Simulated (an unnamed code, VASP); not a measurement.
**Two plane-wave programs on Sn**

File POSCAR:

```
Sn
1.0
   -2.9401404553      2.9401404553      1.5993019889
    2.9401404553     -2.9401404553      1.5993019889
    2.9401404553      2.9401404553     -1.5993019889
Sn
2
Direct
    0.7500000000      0.2500000000      0.5000000000
    0.0000000000      0.0000000000      0.0000000000
```

File INCAR.step1:

```
  PREC = Accurate
  ENCUT = 550
  ISMEAR = 0
  SIGMA = 0.1
  LREAL = False
  LASPH = True
  NELM = 120
  GGA = PE
  ALGO = Normal
  EDIFF = 1E-5
  LWAVE = True
  LCHARG = False
  GGA_COMPAT = False
  IBRION = 2
  ISIF = 3
  EDIFFG = -0.005
  NELMIN = 4
  NSW = 100
  KPAR = 4
```

INCAR.step2

```
  PREC = Accurate
  ENCUT = 550
  EDIFF = 1E-7
  ISMEAR = 0
  SIGMA = 0.1
  LREAL = False
  LASPH = True
  NELM = 120
  ALGO = Normal
  ISIF = 3
  LWAVE = False
  LCHARG = False
  METAGGA = R2SCAN
  LMIXTAU = True
  IBRION = 2
  NSW = 100
  EDIFFG = -0.01
  ISTART = 1
  GGA_COMPAT = False
  NELMIN = 4
  KPAR = 4
```

KPOINTS

```
Automatic mesh
0
Gamma
  14 14 14
```

Input for the unnamed code:

```yaml
crystal:
  lattice:
    - [-2.9401404553, 2.9401404553, 1.5993019889]
    - [2.9401404553, -2.9401404553, 1.5993019889]
    - [2.9401404553, 2.9401404553, -1.5993019889]
  atoms:
    - { symbol: Sn, position: [0.75, 0.25, 0.5] }
    - { symbol: Sn, position: [0.0, 0.0, 0.0] }
basis:
  ecutwfc: 500
kpoints:
  mp_grid: { grid: [14, 14, 14] }
hamiltonian:
  xc: r2scan
scf:
  occupations: { method: gaussian, width: 0.1 }
output:
  forces: true
  stress: true
  eigenvalues: true
relax:
  adjacent_minimum: "off"
  f_tol: 0.01
  max_steps: 80
  cell: { stress_tol: 0.05 }
```

Alike in both runs: task relaxation of cell and atoms; functional r2SCAN; k mesh 14 × 14 × 14; occupations gaussian, width 0.1 eV; no spin polarisation.

```csv
,VASP,unnamed code
version,VASP 6.6.1,unnamed code
potentials or method,"VASP PAW PBE potentials, release 64 (Sn_d)","scalar-relativistic, plane waves, PAW"
plane-wave cutoff (eV),550,500
valence electrons in the cell,28,28
```

|  | VASP | unnamed code | unnamed code less VASP |
| --- | --- | --- | --- |
| gap on the k mesh at the Fermi level, each at its own relaxed structure (eV) | none | none | - |
| relaxed volume (Å³/atom) | 27.57 | 27.58 | +0.014 |
| relaxed length of the cell vector where the two differ most in proportion (Å) | 4.443 | 4.444 | +0.0010 |

VASP's potentials were made for PBE, not for r2SCAN. A gap of «none» marks a metal or a gap that the smearing closes.
